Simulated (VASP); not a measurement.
Wanted: the native input for a VASP 6.6.1 run.

| Property | Result |
| --- | --- |
| Task | single point |
| Functional | PBE |
| Potentials or basis | VASP PAW PBE potentials, release 64 (Tb_3, O), 4f in core |
| Cutoff | 600 eV |
| k mesh | 4 × 4 × 4 |
| Occupations | gaussian, width 0.1 eV |
| Spin | no spin polarisation |
| Dipole correction | no |
| Further INCAR settings | ALGO = Normal; EDIFF = 1e-06; NBANDS = 23 |

The structure of TbO lies in POSCAR:

```
TbO
1.0
    2.1998145600     -5.1441620400      0.0000000000
    2.1998145600      5.1441620400      0.0000000000
    0.0000000000      0.0000000000      3.7613652000
Tb O
2 2
Direct
    0.1382600100      0.8617399900      0.7500000000
    0.8617399900      0.1382600100      0.2500000000
    0.4306510100      0.5693489900      0.7500000000
    0.5693489900      0.4306510100      0.2500000000
```

The cell was generated, and may not be a known phase.

The input as run:

INCAR

```
SYSTEM = TbO
PREC = Accurate
ENCUT = 600
EDIFF = 1E-6
ISMEAR = 0
SIGMA = 0.1
LREAL = .FALSE.
LASPH = .TRUE.
NELM = 200
ALGO = Normal
ISIF = 2
LWAVE = .FALSE.
LCHARG = .FALSE.
GGA = PE
NBANDS = 23
GGA_COMPAT = .FALSE.
LMAXMIX = 6
```

KPOINTS

```
Automatic mesh
0
G
  4 4 4
  0 0 0
```

Potentials or basis: VASP PAW PBE potentials, release 64 (Tb_3, O), 4f in core.

Command:

```bash
$ cat potpaw_PBE.64/Tb_3/POTCAR potpaw_PBE.64/O/POTCAR > POTCAR
$ mpirun -np 1 vasp_std > vasp.out
```

It gave:

```
Pressure               : -16.8 GPa
Largest force          : 3.177 eV/Å
Band gap on the k mesh : zero (bands 15 and 16 overlap by 1.05 eV)
```

Caveat: the k points lie up to 0.42 Å⁻¹ apart, too coarse for converged energies and pressures of a metal; spin-orbit coupling is left out, which moves the levels of the heavy elements; the 4f electrons are frozen in the core, so they carry no moment and show no levels; the run has no spin polarisation; forces of over 1 eV/Å act on the atoms, so gaps and moduli don't describe the material at rest.

It took 53 s on 1 thread of AMD EPYC 9R45 96-Core Processor (Zen 5), on a shared host, peak memory 0.23 GiB.
